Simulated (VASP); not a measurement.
SiC, 26 atoms in the cell. The cell holds a slab with vacuum, 26 atoms: a = 3.097 Å, b = 4.380 Å, c = 32.582 Å, α = 90.00°, β = 90.00°, γ = 90.00°. 

* Program: VASP 6.6.1
* Task: single point
* Functional: PBE
* Potentials or basis: VASP PAW PBE potentials, release 64 (Si, C)
* Cutoff: 520 eV
* k mesh: 5 × 4 × 1
* Occupations: gaussian, width 0.03 eV
* Spin: no spin polarisation
* Dipole correction: yes
* Further INCAR settings: ALGO = Normal; EDIFF = 1e-06; NBANDS = 71; NELMDL = -8

Potentials or basis: VASP PAW PBE potentials, release 64 (Si, C).

Command:

```sh
$ cat potpaw_PBE.64/Si/POTCAR potpaw_PBE.64/C/POTCAR > POTCAR
$ mpirun -np 1 vasp_std > vasp.out
```

Hardware: 1 thread of Oxide Virtual Turin-like Processor (shared host).

Task: How long does it take, and how much memory?

Result: Run time: 17 min on 1 thread of Oxide Virtual Turin-like Processor, on a shared host, peak memory 0.57 GiB. Counts: scf iterations 27, k points 9.
